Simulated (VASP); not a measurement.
# Si16C16N (a cell with a defect) in VASP: further runs

Si16C16N (a cell with a defect) is run at these levels: PBE; tasks: single point.

Program: VASP 6.6.1. These are calculated values, not measurements. Logs are shortened: lines on timing, memory, paths and dates and some standing lists are left out, and cuts for length are marked.

## Step 1: The cell of the first run

The cell holds a defect, 33 atoms: a = 6.188 Å, b = 6.188 Å, c = 10.129 Å, α = 90.00°, β = 90.00°, γ = 120.00°.

## Step 2: Single point, PBE

INCAR reads:

```
SYSTEM = Si16C16N
ALGO = Normal
EDIFF = 1E-6
ENCUT = 520
GGA = PE
GGA_COMPAT = .FALSE.
ISIF = 2
ISMEAR = -1
LASPH = .TRUE.
LCHARG = .FALSE.
LREAL = Auto
LWAVE = .FALSE.
NBANDS = 88
NELECT = 134.0
NELM = 120
PREC = Accurate
SIGMA = 0.01
```

KPOINTS reads:

```
k-points
0
G
  1 1 1
  0 0 0
```

POSCAR reads:

```
Si16C16N
1.0
    6.1879230300      0.0000000600      0.0000000000
   -3.0939615600      5.3588985100      0.0000000000
    0.0000000000      0.0000000000     10.1287833600
Si C N
16 16 1
Direct
    0.3540826256      0.1749611374      0.9477776016
    0.1571658416      0.3320158027      0.4424169064
   -0.0495397730      0.0002200085      0.6824977645
    0.0003511224     -0.0002069455      0.1904130962
    0.3331935938      0.6702366117      0.9406880038
    0.1548322582      0.8288345044      0.4404553678
   -0.0066725815      0.5066292999      0.6928370122
   -0.0043795421      0.4998409646      0.1885840512
    0.8371202660      0.1688400980      0.9370146110
    0.6586766044      0.3313005382      0.4426982828
    0.4960462003     -0.0039342096      0.6863896435
    0.4999684215     -0.0028005811      0.1951216577
    0.8356346592      0.6748580782      0.9376375881
    0.6547305166      0.8250383829      0.4382781073
    0.4935775995      0.5064691868      0.6937175720
    0.4980035726      0.5021028044      0.1907484770
    0.4269854503      0.2041570618      0.7685418597
    0.1630735142      0.3350029837      0.2506808478
   -0.0151583245     -0.0036320895      0.4971319675
    0.0109599993      0.0041570109      0.0007381933
    0.3286245649      0.6780354160      0.7520643624
    0.1636791458      0.8312430217      0.2519879150
   -0.0082292138      0.4991643330      0.5039470999
   -0.0029754102      0.5017254936     -0.0023168627
    0.8105131906      0.1779302126      0.7507879999
    0.6631577906      0.3329826002      0.2525051538
    0.4882428034     -0.0059723149      0.4966771251
    0.5083863822     -0.0016578091      0.0116397000
    0.8381058378      0.6922133238      0.7484590923
    0.6677805779      0.8319459590      0.2526293543
    0.4889526216      0.4932608755      0.5031569754
    0.5014570822      0.5071823930      0.0043847319
    0.2071657320      0.2228368358      0.7535954447
```

Potentials or basis: VASP PAW PBE potentials, release 64 (Si, C, N).

Run with:

```
> cat potpaw_PBE.64/Si/POTCAR potpaw_PBE.64/C/POTCAR potpaw_PBE.64/N/POTCAR > POTCAR
> mpirun -np 1 vasp_gam > vasp.out
```

OUTCAR:

```text
SYSTEM = Si16C16N
   EDIFF = 1E-6
   ENCUT = 520
   GGA = PE
   ISIF = 2
   ISMEAR = -1
   LASPH = .TRUE.
   LREAL = Auto
   NELECT = 134.0
   NELM = 120
   PREC = Accurate

 ion  position               nearest neighbor table
   1  0.354  0.175  0.948-  17 1.86  32 1.87  28 1.89  20 1.92  33 2.25   9 3.01  16 3.02  13 3.04
                            12 3.05   5 3.06   4 3.10  15 3.13   5 3.13
   2  0.157  0.332  0.442-  31 1.88  19 1.88  23 1.89  18 1.94   3 3.02  14 3.07   6 3.08  10 3.08
                            10 3.11   6 3.11   4 3.11   7 3.12   8 3.12  15 3.12  14 3.12  16 3.14
   3  0.950  0.000  0.682-  33 1.66  29 1.80  25 1.84  19 1.89  11 2.80  14 2.94  15 2.95   9 2.99
                             7 3.01   2 3.02  13 3.13
   4  0.000  1.000  0.190-  22 1.88  30 1.89  18 1.90  20 1.92   6 3.08   8 3.08  12 3.09  16 3.09
                            16 3.09  13 3.10  12 3.10   1 3.10   8 3.11   2 3.11  14 3.12   9 3.12
   5  0.333  0.670  0.941-  32 1.89  24 1.89  28 1.90  21 1.91  15 3.05   1 3.06   9 3.09  13 3.09
                             8 3.09  13 3.10  16 3.10   7 3.10   9 3.10  11 3.11  12 3.12   1 3.13
   6  0.155  0.829  0.440-  27 1.88  23 1.88  19 1.90  22 1.91  10 3.07   4 3.08   2 3.08  14 3.08
                             7 3.08  11 3.09  12 3.10   8 3.10  14 3.11   2 3.11  10 3.11
   7  0.993  0.507  0.693-  25 1.86  21 1.89  29 1.91  23 1.91   3 3.01  13 3.03   9 3.07  11 3.07
                             6 3.08  15 3.09  15 3.10   5 3.10  10 3.10   2 3.12  11 3.12
   8  0.996  0.500  0.189-  18 1.89  22 1.89  26 1.90  24 1.93   4 3.08  16 3.09  12 3.09   5 3.09
                            12 3.10   6 3.10  16 3.10   9 3.10   4 3.11  13 3.11   2 3.12  10 3.14
   9  0.837  0.169  0.937-  24 1.89  25 1.90  28 1.92  20 1.93   3 2.99   1 3.01  13 3.05   7 3.07
                             5 3.09   5 3.10   8 3.10   4 3.12  11 3.13  13 3.14
  10  0.659  0.331  0.443-  31 1.88  27 1.89  23 1.89  26 1.93  11 3.05  14 3.07   6 3.07  12 3.08
                             2 3.08   7 3.10   2 3.11  16 3.11   6 3.11  14 3.12  15 3.13   8 3.14
  11  0.496  0.996  0.686-  17 1.76  25 1.81  21 1.83  27 1.92   3 2.80  15 3.02  10 3.05   7 3.07
                            14 3.07   6 3.09   5 3.11   7 3.12   9 3.13
  12  0.500  0.997  0.195-  28 1.86  30 1.88  26 1.89  22 1.89  14 3.02   1 3.05  16 3.06  10 3.08
                             4 3.09   8 3.09   6 3.10   4 3.10   8 3.10   5 3.12  16 3.13
  13  0.836  0.675  0.938-  20 1.88  24 1.89  32 1.91  29 1.92   7 3.03   1 3.04   9 3.05  15 3.08
                             5 3.09   5 3.10   4 3.10   8 3.11   3 3.13   9 3.14  16 3.14
  14  0.655  0.825  0.438-  19 1.87  30 1.88  27 1.89  31 1.90   3 2.94  12 3.02  16 3.05   2 3.07
                            10 3.07  11 3.07   6 3.08  15 3.10   6 3.11   4 3.12  10 3.12   2 3.12
  15  0.494  0.506  0.694-  17 1.86  33 1.87  21 1.90  29 1.93  31 1.93   3 2.95  11 3.02   5 3.05
                            13 3.08   7 3.09   7 3.10  14 3.10   2 3.12  10 3.13   1 3.13
  16  0.498  0.502  0.191-  30 1.88  32 1.89  18 1.89  26 1.90   1 3.02  14 3.05  12 3.06   8 3.09
                             4 3.09   4 3.09   5 3.10   8 3.10  10 3.11  12 3.13   2 3.14  13 3.14
  17  0.427  0.204  0.769-  33 1.43  11 1.76   1 1.86  15 1.86
  18  0.163  0.335  0.251-   8 1.89  16 1.89   4 1.90   2 1.94
  19  0.985  0.996  0.497-  14 1.87   2 1.88   3 1.89   6 1.90
  20  0.011  0.004  0.001-  13 1.88   1 1.92   4 1.92   9 1.93
  21  0.329  0.678  0.752-  11 1.83   7 1.89  15 1.90   5 1.91
  22  0.164  0.831  0.252-   4 1.88   8 1.89  12 1.89   6 1.91
[... 210 lines left out ...]
   LORBIT       =      0    0 simple, 1 ext, 2 COOP (PROOUT), +10 PAW based schemes
   GGA     = PE    functional components
   LHFCALC =     F    Hartree Fock is set to
   AEXX    =    0.0000 exact exchange contribution
   IVDW    =     0    specifies the selected vdW correction
   LEPSILON=     F    determine dielectric tensor
   LRPA    =     F    only Hartree local field effects (RPA)
 non-spin polarized calculation
  energy-cutoff  :      520.00
  volume of cell :      335.88
 maximum number of plane-waves:      4519
 NGX is ok and might be reduce to    48

 number of electron     134.0000000 magnetization

 Free energy of the ion-electron system (eV)
  ---------------------------------------------------
  ext. energy  EPLUGINS =         0.00000000
  ---------------------------------------------------
  free energy    TOTEN  =      -218.62646423 eV

  energy without entropy =     -218.62646423  energy(sigma->0) =     -218.62646423

 E-fermi :   8.7002     XC(G=0): -11.3730

 val. band max:        8.3844148831   @ k =   0.0000   0.0000   0.0000
 cond. band min:      10.0408615530   @ k =   0.0000   0.0000   0.0000
 fundamental gap:      1.6564466700
 Fermi energy:         8.7002346163

 k-point     1 :       0.0000    0.0000    0.0000
  band No.  band energies     occupation
      1      -9.4317      2.00000
      2      -6.9519      2.00000
      3      -6.0056      2.00000
      4      -5.4117      2.00000
      5      -3.9496      2.00000
      6      -3.7959      2.00000
[... 71 lines left out ...]
     78      12.8576      0.00000
     79      13.1275      0.00000
 [bands above 79 left out]

------------------------ aborting loop because EDIFF is reached ----------------------------------------

  FORCE on cell =-STRESS in cart. coord.  units (eV):
  Direction    XX          YY          ZZ          XY          YZ          ZX
  --------------------------------------------------------------------------------------
  -------------------------------------------------------------------------------------
  Total       46.2960983     42.6866868      2.3262033      0.7769597      2.5444282      5.2457083
  in kB      220.8397536    203.6222868     11.0963599      3.7062216     12.1373271     25.0228630
  external PRESSURE =     145.1861334 kB  Pullay stress =       0.0000000 kB

 VOLUME and BASIS-vectors are now :
 -----------------------------------------------------------------------------
  energy-cutoff  :      520.00
  volume of cell :      335.88
      direct lattice vectors                 reciprocal lattice vectors
     6.187923030  0.000000060  0.000000000     0.161605112  0.093302757  0.000000000
    -3.093961560  5.358898510  0.000000000    -0.000000002  0.186605511  0.000000000
     0.000000000  0.000000000 10.128783360     0.000000000  0.000000000  0.098728541

 POSITION                                       TOTAL-FORCE (eV/Angst)
 -----------------------------------------------------------------------------------
      1.64971      0.93760      9.59983         0.005650      0.004901     -0.004107
     -0.05471      1.77924      4.48114        -0.004666     -0.002513      0.005071
      5.88069      0.00118      6.91287        -0.006617     -0.004611      0.000550
     -3.09115      5.35779      1.92865         0.002533     -0.002083      0.006254
     -0.01191      3.59173      9.52802        -0.004611      0.002213      0.010239
     -1.60629      4.44164      4.46128        -0.006118      0.001753      0.004178
[... 25 lines left out ...]
      1.53377      2.71794      0.04441         0.000400     -0.009508     -0.003813
      0.59248      1.19416      7.63301        -0.076215     -0.005007     -0.015111
 -----------------------------------------------------------------------------------
    total drift:                                0.046988     -0.002112     -0.016164

  FREE ENERGIE OF THE ION-ELECTRON SYSTEM (eV)
  ---------------------------------------------------
  free  energy   TOTEN  =      -218.6264642348 eV

  energy  without entropy=     -218.6264642348  energy(sigma->0) =     -218.62646423
```

OSZICAR:

```text
N       E                     dE             d eps       ncg     rms          rms(c)
DAV:   1     0.948656278048E+03    0.94866E+03   -0.70166E+04   176   0.146E+03
DAV:   2    -0.131991164532E+03   -0.10806E+04   -0.10084E+04   272   0.289E+02
DAV:   3    -0.252868802097E+03   -0.12088E+03   -0.11920E+03   208   0.953E+01
DAV:   4    -0.256386064017E+03   -0.35173E+01   -0.35018E+01   200   0.179E+01
DAV:   5    -0.256480551828E+03   -0.94488E-01   -0.94274E-01   208   0.297E+00    0.382E+01
DAV:   6    -0.219820446835E+03    0.36660E+02   -0.12006E+02   200   0.267E+01    0.168E+01
DAV:   7    -0.218771315921E+03    0.10491E+01   -0.11202E+01   216   0.888E+00    0.762E+00
DAV:   8    -0.218638471681E+03    0.13284E+00   -0.10170E+00   200   0.325E+00    0.248E+00
DAV:   9    -0.218617910632E+03    0.20561E-01   -0.20775E-01   208   0.173E+00    0.553E-01
DAV:  10    -0.218625528131E+03   -0.76175E-02   -0.66339E-02   192   0.722E-01    0.359E-01
DAV:  11    -0.218625356337E+03    0.17179E-03   -0.47653E-03   232   0.279E-01    0.213E-01
DAV:  12    -0.218626408466E+03   -0.10521E-02   -0.25411E-03   192   0.168E-01    0.534E-02
DAV:  13    -0.218626454743E+03   -0.46277E-04   -0.18297E-04   232   0.562E-02    0.244E-02
DAV:  14    -0.218626460939E+03   -0.61961E-05   -0.68681E-05   200   0.270E-02    0.970E-03
DAV:  15    -0.218626463261E+03   -0.23220E-05   -0.68993E-06   192   0.880E-03    0.406E-03
DAV:  16    -0.218626464235E+03   -0.97365E-06   -0.59845E-07   112   0.276E-03
   1 F= -.21862646E+03 E0= -.21862646E+03  d E =-.125867E-13
```

Run time: 52 s. Hardware: 1 thread of Intel Xeon 8481C, shared host; peak memory 0.41 GiB.

Results:

```yaml
Free_energy: -218.6265 eV
Largest_force: 0.081 eV/Å
```

Forces on the atoms (eV/Å):
```
Si   0.006  0.005 -0.004
Si  -0.005 -0.003  0.005
Si  -0.007 -0.005  0.001
Si   0.003 -0.002  0.006
Si  -0.005  0.002  0.010
Si  -0.006  0.002  0.004
Si   0.002 -0.003  0.001
Si  -0.001 -0.001  0.003
Si  -0.003 -0.001  0.005
Si   0.000 -0.001  0.008
Si   0.007  0.006  0.006
Si  -0.003 -0.003  0.003
Si   0.002 -0.001  0.007
Si   0.000 -0.005  0.007
Si   0.005  0.011 -0.005
Si  -0.004  0.002  0.006
C    0.081 -0.003  0.006
C    0.009 -0.008 -0.008
C   -0.004 -0.008  0.014
C    0.005  0.000 -0.010
C    0.004  0.016 -0.016
C    0.003  0.009 -0.006
C   -0.001  0.004 -0.004
C    0.004  0.000 -0.003
C   -0.013 -0.010 -0.011
C    0.006 -0.005 -0.007
C    0.003 -0.001  0.011
C   -0.002  0.004  0.000
C   -0.007  0.000 -0.006
C   -0.007  0.004 -0.010
C    0.004  0.007  0.006
C    0.000 -0.010 -0.004
N   -0.076 -0.005 -0.015
```

Levels at points of the mesh, in eV from the Fermi level:
```tsv
k point	band 64	band 65	band 66	band 67	band 68	band 69	band 70	band 71
(0.00, 0.00, 0.00)	-0.56	-0.42	-0.41	-0.32	1.34	1.69	1.88	2.05
```

Caveat: the k points lie up to 1.17 Å⁻¹ apart, too coarse for converged energies, forces and pressures; the cell carries a net charge on a neutralising background, which shifts energy and pressure; the cell is charged against a uniform background, so pressure and absolute levels hang on convention.

## Step 3: Single point, PBE, collinear spin

INCAR reads:

```
SYSTEM = Si16C16N
PREC = Accurate
ENCUT = 520
EDIFF = 1E-6
ISMEAR = -1
SIGMA = 0.01
LREAL = Auto
LASPH = .True.
NELM = 200
ALGO = Normal
ISIF = 2
LWAVE = .False.
LCHARG = .False.
ISPIN = 2
MAGMOM = 0 0 0.02 0 0 0 0 0 0 0 0 0 0.01 0 0 0 0.01 0.01 0 0.02 0 0 0.02 0.01 0.01 0 0 0 0.23 0 0.02 0 0.03
LORBIT = 11
NUPDOWN = 1.0
GGA = PE
NBANDS = 92
GGA_COMPAT = .False.
```

KPOINTS reads:

```
regular mesh
0
Gamma
  1 1 1
  0 0 0
```

POSCAR reads:

```
Si16C16N
1.0
    6.1879230300      0.0000000600      0.0000000000
   -3.0939615600      5.3588985100      0.0000000000
    0.0000000000      0.0000000000     10.1287833600
Si C N
16 16 1
Direct
    0.3304085704      0.1753630010      0.9424771955
    0.1585466170      0.3317684861      0.4363464641
   -0.0007357728      0.0264927494      0.6935475562
   -0.0021523041      0.0134413768      0.1958416701
    0.3334720898      0.6754332046      0.9372192520
    0.1622834216      0.8346718114      0.4409872369
    0.0086811378      0.4854192849      0.6794195243
   -0.0027339476      0.5103593796      0.1905155587
    0.8316782062      0.1837995028      0.9398623599
    0.6607034133      0.3316007210      0.4376219489
    0.4966892235     -0.0010400694      0.6913788572
    0.4962479921      0.0047833815      0.1886384483
    0.8336189853      0.6980665852      0.9591407805
    0.6561328105      0.8312826669      0.4416875540
    0.4688025497      0.4674478211      0.6814489389
    0.4947432124      0.5045595794      0.1922680420
    0.3135125688      0.1489551357      0.7532958217
    0.1627919445      0.3435662312      0.2513974408
   -0.0114906830     -0.0055996349      0.5057778028
    0.0027609208      0.0277287187      0.0138469691
    0.3362002049      0.6623440700      0.7457101388
    0.1641956991      0.8439988460      0.2520185732
   -0.0035182963      0.4981231815      0.4930831835
   -0.0014836850      0.5212231615     -0.0013512480
    0.8283179940      0.1747343061      0.7510087296
    0.6630218873      0.3366028207      0.2483287178
    0.4946373979      0.0024930051      0.5036085358
    0.4979694124      0.0067364166     -0.0025403356
    0.7815695403      0.5612952281      0.7321570516
    0.6615202910      0.8380888487      0.2528012916
    0.4878286510      0.4932105614      0.4944270472
    0.4978551012      0.5089271086      0.0043570135
   -0.1638780509     -0.2219488009      0.7942207114
```

Potentials or basis: VASP PAW PBE potentials, release 64 (Si, C, N).

Run with:

```
> cat potpaw_PBE.64/Si/POTCAR potpaw_PBE.64/C/POTCAR potpaw_PBE.64/N/POTCAR > POTCAR
> mpirun -np 1 vasp_gam > vasp.out
```

Run time: 2.4 min. Hardware: 1 thread of Intel Xeon 8481C, shared host; peak memory 0.55 GiB.

It converged, with:

| Quantity | Value |
| --- | --- |
| Free energy | -227.2085 eV |
| Pressure | 10.4 GPa |
| Largest force | 0.101 eV/Å |
| Net moment | 1.00 μB per cell |
| Site moments | Si -0.00, +0.01, +0.04, +0.00, -0.01 (each value once); C +0.01, +0.00, +0.02, -0.00, +0.34 (each value once); N +0.03 μB |
| Valence electrons inside the program's atomic spheres | Si 1.64, 1.67, 1.75, 1.68, 1.65, 1.77, 1.63, 1.71 (each value once); C 2.61, 2.60, 2.54, 2.56, 2.57, 2.55, 2.62, 2.58, 2.59 (each value once); N 4.02 |

Forces on the atoms (eV/Å):
```
Si  -0.004 -0.003  0.006
Si  -0.001  0.004  0.005
Si  -0.009  0.005  0.023
Si  -0.001  0.004  0.002
Si   0.004  0.006  0.003
Si   0.001 -0.003  0.006
Si  -0.014 -0.002  0.003
Si  -0.003  0.002  0.009
Si   0.001 -0.010  0.000
Si   0.001  0.000  0.008
Si   0.000  0.006  0.009
Si  -0.003 -0.001  0.004
Si  -0.012  0.019 -0.002
Si  -0.002 -0.001  0.002
Si   0.005  0.002  0.001
Si   0.002 -0.001  0.006
C   -0.005 -0.003 -0.020
C    0.003  0.001 -0.009
C    0.001  0.003  0.013
C    0.002 -0.010 -0.005
C   -0.005 -0.005 -0.009
C   -0.004  0.005 -0.008
C    0.005  0.000 -0.004
C    0.005 -0.004 -0.003
C    0.008  0.004 -0.013
C    0.005 -0.003  0.002
C    0.003 -0.001 -0.004
C   -0.001  0.000  0.003
C    0.024 -0.082 -0.055
C    0.006 -0.001 -0.004
C   -0.008  0.000 -0.003
C    0.001 -0.002 -0.005
N   -0.006  0.068  0.040
```

Stress tensor (GPa, compression positive):
```
13.15  0.16 -0.52
 0.16 20.18  3.57
-0.52  3.57 -2.03
```

Caveat: the k points lie up to 1.17 Å⁻¹ apart, too coarse for converged energies, forces and pressures; the total moment is fixed, so each spin has its own Fermi level and the state may be an excited one.
